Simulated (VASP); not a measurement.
# SmPb2 (Fd-3m) in VASP: single point with PBE

Aim: the single point of SmPb2 with PBE.

Program: VASP 6.6.1. These are calculated values, not measurements. Logs are shortened: lines on timing, memory, paths and dates and some standing lists are left out, and cuts for length are marked.

## (1) The cell of the first run

The structure is cubic, space group Fd-3m (No. 227). The conventional cell has a = 9.165 Å, b = 9.165 Å, c = 9.165 Å, α = 90.00°, β = 90.00°, γ = 90.00°. Sm (site symmetry -43m) has 12 Pb at 3.80 Å and 4 Sm at 3.97 Å within 5.0 Å. Within 4.3 Å of Pb (site symmetry -3m) lie 6 Pb at 3.24 Å and 6 Sm at 3.80 Å.

The cell was generated, and may not be a known phase.

## (2) Single point, PBE

Contents of INCAR:

```
  ALGO = All
  EDIFF = 1E-6
  ENCUT = 690
  GGA = PE
  GGA_COMPAT = False
  ISEARCH = 1
  ISIF = 2
  ISMEAR = 0
  KPAR = 4
  LASPH = True
  LCHARG = False
  LMAXMIX = 6
  LREAL = False
  LWAVE = False
  NBANDS = 53
  NELM = 300
  PREC = Accurate
  SIGMA = 0.1
```

Contents of KPOINTS:

```
k-points
0
Gamma
  4 4 4
```

Contents of POSCAR:

```
SmPb2
1.0
    0.0000000000      4.5823397400      4.5823397400
    4.5823397400      0.0000000000      4.5823397400
    4.5823397400      4.5823397400      0.0000000000
Sm Pb
2 4
Direct
    0.5000000000      0.5000000000      0.5000000000
    0.7500000000      0.7500000000      0.7500000000
    0.1250000000      0.1250000000      0.1250000000
    0.6250000000      0.1250000000      0.1250000000
    0.1250000000      0.6250000000      0.1250000000
    0.1250000000      0.1250000000      0.6250000000
```

Potentials or basis: VASP PAW PBE potentials, release 64 (Sm, Pb_d).

On the command line:

```bash
cat potpaw_PBE.64/Sm/POTCAR potpaw_PBE.64/Pb_d/POTCAR > POTCAR
mpirun -np 4 vasp_std > vasp.out
```

OUTCAR:

```text
EDIFF = 1E-6
   ENCUT = 690
   GGA = PE
   ISIF = 2
   ISMEAR = 0
   LASPH = True
   LREAL = False
   NELM = 300
   PREC = Accurate

 ion  position               nearest neighbor table
   1  0.500  0.500  0.500-   3 3.80   5 3.80   6 3.80   3 3.80   4 3.80   6 3.80   3 3.80   4 3.80
                             5 3.80   4 3.80   5 3.80   6 3.80
   2  0.750  0.750  0.750-   4 3.80   5 3.80   6 3.80   3 3.80   4 3.80   5 3.80   3 3.80   4 3.80
                             6 3.80   3 3.80   5 3.80   6 3.80
   3  0.125  0.125  0.125-   4 3.24   5 3.24   6 3.24   6 3.24   5 3.24   4 3.24   1 3.80   2 3.80
                             1 3.80   2 3.80   1 3.80   2 3.80
   4  0.625  0.125  0.125-   3 3.24   6 3.24   5 3.24   3 3.24   5 3.24   6 3.24   2 3.80   1 3.80
                             1 3.80   2 3.80   2 3.80   1 3.80
   5  0.125  0.625  0.125-   3 3.24   6 3.24   3 3.24   4 3.24   6 3.24   4 3.24   2 3.80   1 3.80
                             2 3.80   2 3.80   1 3.80   1 3.80
   6  0.125  0.125  0.625-   3 3.24   3 3.24   4 3.24   5 3.24   5 3.24   4 3.24   1 3.80   2 3.80
                             1 3.80   2 3.80   1 3.80   2 3.80

  LATTYP: Found a face centered cubic cell.
 ALAT       =     9.1646794800

  Lattice vectors:

 A1 = (   0.0000000000,   4.5823397400,   4.5823397400)
 A2 = (   4.5823397400,   0.0000000000,   4.5823397400)
 A3 = (   4.5823397400,   4.5823397400,   0.0000000000)

Analysis of symmetry for initial positions (statically):
=====================================================================
 Subroutine PRICEL returns:
 Original cell was already a primitive cell.

 Routine SETGRP: Setting up the symmetry group for a
 face centered cubic supercell.

 Subroutine GETGRP returns: Found 48 space group operations
 (whereof 24 operations were pure point group operations)
 out of a pool of 48 trial point group operations.

The static configuration has the point symmetry T_d .
 The point group associated with its full space group is O_h .

Analysis of symmetry for dynamics (positions and initial velocities):
=====================================================================
 Subroutine PRICEL returns:
 Original cell was already a primitive cell.

 Routine SETGRP: Setting up the symmetry group for a
 face centered cubic supercell.

 Subroutine GETGRP returns: Found 48 space group operations
 (whereof 24 operations were pure point group operations)
 out of a pool of 48 trial point group operations.

The dynamic configuration has the point symmetry T_d .
 The point group associated with its full space group is O_h .

[... 92 lines left out ...]
   NSW    =      0    number of steps for IOM
   IBRION =     -1    ionic relax: 0-MD 1-quasi-New 2-CG
   NFREE  =      0    steps in history (QN), initial steepest desc. (CG)
   ISIF   =      2    stress and relaxation
   ISYM   =      2    0-nonsym 1-usesym 2-fastsym
   POTIM  = 0.5000    time-step for ionic-motion
   TEBEG  =    0.0;   TEEND  =   0.0 temperature during run
   PSTRESS=    0.0 pullay stress
   NELECT =      88.0000    total number of electrons
   NUPDOWN=      -1.0000    fix difference up-down
   EMIN   =  10.00;   EMAX   =-10.00  energy-range for DOS
   EFERMI =   0.00;   METHOD = LEGACY
   ISMEAR =     0;   SIGMA  =   0.10  broadening in eV -4-tet -1-fermi 0-gaus
   EFERMI_NEDOS =   21; number of points for ismear=-14 and -15
   IALGO  =     58    algorithm
   IMIX   =      4    mixing-type and parameters
     AMIX     =   0.40;   BMIX     =  1.00
     AMIX_MAG =   1.60;   BMIX_MAG =  1.00
  volume/ion in A,a.u.               =      32.07       216.44
  Fermi-wavevector in a.u.,A,eV,Ry     =   1.261261  2.383438 21.643880  1.590780
  Thomas-Fermi vector in A             =   2.394729
   LORBIT       =      0    0 simple, 1 ext, 2 COOP (PROOUT), +10 PAW based schemes
   GGA     = PE    functional components
   LHFCALC =     F    Hartree Fock is set to
   AEXX    =    0.0000 exact exchange contribution
   IVDW    =     0    specifies the selected vdW correction
   LEPSILON=     F    determine dielectric tensor
   LRPA    =     F    only Hartree local field effects (RPA)
 non-spin polarized calculation
 Gauss-broadening in eV      SIGMA  =   0.10
  energy-cutoff  :      690.00
  volume of cell :      192.44
 maximum number of plane-waves:      7968
   NGX = 27   NGY = 27   NGZ = 27

 number of electron      88.0000007 magnetization

 Free energy of the ion-electron system (eV)
  ---------------------------------------------------
  ext. energy  EPLUGINS =         0.00000000
  ---------------------------------------------------
  free energy    TOTEN  =       -24.23114940 eV

  energy without entropy =      -23.91713761  energy(sigma->0) =      -24.07414351

 E-fermi :   5.7590     XC(G=0):  -9.9552

 val. band max:        5.7578446782   @ k =   0.2500   0.0000   0.0000
 cond. band min:       5.7593871318   @ k =   0.0000   0.0000   0.0000
 fundamental gap:      0.0015424536
 Fermi energy:         5.7589902333

 k-point     1 :       0.0000    0.0000    0.0000
  band No.  band energies     occupation
      1     -34.1554      2.00000
      2     -34.1336      2.00000
      3     -13.9836      2.00000
      4     -13.9835      2.00000
      5     -13.9835      2.00000
      6     -13.8581      2.00000
[... 437 lines left out ...]
     52       6.0158      0.00027
     53       6.1766      0.00000

------------------------ aborting loop because EDIFF is reached ----------------------------------------

  FORCE on cell =-STRESS in cart. coord.  units (eV):
  Direction    XX          YY          ZZ          XY          YZ          ZX
  --------------------------------------------------------------------------------------
  -------------------------------------------------------------------------------------
  Total        0.0920843      0.0920843      0.0920843      0.0000000      0.0000000      0.0000000
  in kB        0.7666626      0.7666626      0.7666626      0.0000000      0.0000000      0.0000000
  external PRESSURE =       0.7666626 kB  Pullay stress =       0.0000000 kB

 VOLUME and BASIS-vectors are now :
 -----------------------------------------------------------------------------
  energy-cutoff  :      690.00
  volume of cell :      192.44
      direct lattice vectors                 reciprocal lattice vectors
     0.000000000  4.582339740  4.582339740    -0.109114563  0.109114563  0.109114563
     4.582339740  0.000000000  4.582339740     0.109114563 -0.109114563  0.109114563
     4.582339740  4.582339740  0.000000000     0.109114563  0.109114563 -0.109114563

 POSITION                                       TOTAL-FORCE (eV/Angst)
 -----------------------------------------------------------------------------------
      4.58234      4.58234      4.58234        -0.000000     -0.000000     -0.000000
      6.87351      6.87351      6.87351         0.000000      0.000000      0.000000
      1.14558      1.14558      1.14558         0.000000     -0.000000      0.000000
      1.14558      3.43675      3.43675         0.000000     -0.000000      0.000000
      3.43675      1.14558      3.43675         0.000000     -0.000000      0.000000
      3.43675      3.43675      1.14558         0.000000     -0.000000      0.000000
 -----------------------------------------------------------------------------------
    total drift:                                0.000000      0.000000      0.000000

  FREE ENERGIE OF THE ION-ELECTRON SYSTEM (eV)
  ---------------------------------------------------
  free  energy   TOTEN  =       -24.2311494000 eV

  energy  without entropy=      -23.9171169819  energy(sigma->0) =      -24.07413319
```

OSZICAR:

```text
N       E                     dE             d eps       ncg     rms           ort
DAV:   1     0.109155041785E+04    0.10916E+04   -0.45440E+04   424   0.789E+03
DAV:   2     0.285010147217E+03   -0.80654E+03   -0.76898E+03   424   0.760E+02
[... 13 lines left out ...]
CGA: 127    -0.242311445381E+02   -0.19782E-05   -0.19726E-05   424   0.156E-04   0.721E-06
CGA: 128    -0.242311450692E+02   -0.53101E-06   -0.53163E-06   424   0.547E-05  -0.232E-05
SDA: 129    -0.242311469661E+02   -0.18969E-05   -0.17615E-05   424   0.630E-05   0.547E-06
CGA: 130    -0.242311471747E+02   -0.20864E-06   -0.20553E-06   424   0.500E-05   0.102E-05
CGA: 131    -0.242311485488E+02   -0.13741E-05   -0.14128E-05   424   0.180E-05  -0.393E-06
CGA: 132    -0.242311494000E+02   -0.85117E-06   -0.76001E-06   424   0.569E-05   0.299E-06
   1 F= -.24231149E+02 E0= -.24074133E+02  d E =-.314032E+00
```

stdout:

```text
POSCAR found type information on POSCAR SmPb
 POSCAR found :  2 types and       6 ions
 scaLAPACK will be used
 LDA part: xc-table for (Slater+PW92), standard interpolation
 POSCAR, INCAR and KPOINTS ok, starting setup
 FFT: planning ... GRIDC
[... 96 lines left out ...]
 gam= 0.285 trial= 0.202  step=  0.8949 mean=  0.2016
  continued last = 0.681  step=  0.8942 harm=  0.8948 4th-ord=  0.8942
  steps along line     -0.20163E-04   0.20163E-04   0.20163E+00   0.68051E+00
  energies along line   0.12405E-06  -0.12405E-06  -0.11007E-02  -0.25946E-02
 gam= 0.854 g(H,U,f)=  0.503E-02 0.148E-03 0.743E-04 ort(H,U,f) = 0.121E-03-0.158E-04-0.795E-04
 gam= 0.854 trial= 0.271  step=  0.5436 mean=  0.2709
 gam= 5.129 g(H,U,f)=  0.680E-02 0.155E-01 0.466E-02 ort(H,U,f) = 0.175E-02-0.183E-02 0.612E-04
 gam= 5.129 trial= 0.298  step=  0.0811 mean=  0.2982
  continued last = 0.088  step=  0.0809 harm=  0.0809 4th-ord=  0.0809
  steps along line     -
```

It took 10 min on 4 MPI ranks of Intel Xeon Platinum 8488C (Sapphire Rapids), shared host; peak memory 0.59 GiB.

Results:

| Property | Result |
| --- | --- |
| Free energy | -24.2311 eV |
| Pressure | 0.1 GPa |
| Band gap on the k mesh | zero (bands 44 and 45 overlap by 0.04 eV) |

Levels at points of the mesh, in eV from the Fermi level:
```tsv
k point	band 43	band 44	band 45	band 46	band 47	band 48
(0.00, 0.00, 0.00)	-0.03	0.00	0.00	0.00	0.14	0.14
(0.50, 0.00, 0.00)	-0.07	-0.01	-0.01	0.03	0.03	0.06
(0.50, 0.50, 0.00)	-0.04	-0.04	-0.01	-0.01	0.18	0.18
```

Caveat: spin-orbit coupling is left out, which moves the levels of the heavy elements; semilocal functionals describe open f shells poorly, which spoils levels, moments and volumes.
